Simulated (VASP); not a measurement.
## TiC3: single point with PBE

TiC3:

```
Ti C
1.0
     4.23645    0.00000    0.00000
    -2.11823    3.66887    0.00000
     0.00000    0.00000    5.19564
Ti C
2 6
Direct
  0.33333 0.66667 0.25000
  0.66667 0.33333 0.75000
  0.88676 0.77353 0.25000
  0.11324 0.88676 0.75000
  0.22647 0.11324 0.25000
  0.11324 0.22647 0.75000
  0.88676 0.11324 0.25000
  0.77353 0.88676 0.75000
```

* Program: VASP 6.6.1
* Task: single point
* Functional: PBE
* Potentials or basis: VASP PAW PBE potentials, release 64 (Ti_sv, C)
* Cutoff: 520 eV
* k mesh: 12 × 12 × 8
* Occupations: gaussian, width 0.1 eV
* Spin: no spin polarisation

The pressure is 0.7 GPa. The largest force is 0.153 eV/Å and the band gap on the k mesh is zero (bands 24 and 25 overlap by 1.17 eV).

Forces in eV/Å, atoms in the order of the input:
```
Ti   0.000  0.000  0.000
Ti   0.000  0.000  0.000
C    0.000 -0.153  0.000
C    0.133 -0.077  0.000
C    0.133  0.077  0.000
C    0.000  0.153  0.000
C   -0.133  0.077  0.000
C   -0.133 -0.077  0.000
```

Stress tensor (GPa, compression positive):
```
 1.08  0.00  0.00
 0.00  1.08  0.00
 0.00  0.00 -0.10
```

Levels at points of the mesh, in eV from the Fermi level:
| k point | band 21 | band 22 | band 23 | band 24 | band 25 | band 26 | band 27 | band 28 |
| --- | --- | --- | --- | --- | --- | --- | --- | --- |
| (0.00, 0.00, 0.00) | -2.00 | -2.00 | -0.62 | -0.62 | -0.09 | -0.09 | 0.47 | 2.41 |
| (0.50, 0.00, 0.00) | -2.40 | -2.32 | -2.09 | -1.80 | 0.85 | 1.18 | 1.38 | 1.59 |
| (0.00, 0.00, 0.50) | -2.87 | -2.87 | 0.69 | 0.69 | 0.69 | 0.69 | 1.07 | 1.07 |
| (0.50, 0.00, 0.50) | -2.59 | -2.59 | -0.96 | -0.96 | 0.11 | 0.11 | 1.81 | 1.81 |

It took 6.7 min on 1 thread of Intel(R) Xeon(R) Platinum 8259CL CPU @ 2.50GHz (Skylake/Cascade Lake), with other jobs on the host, peak memory 0.32 GiB.
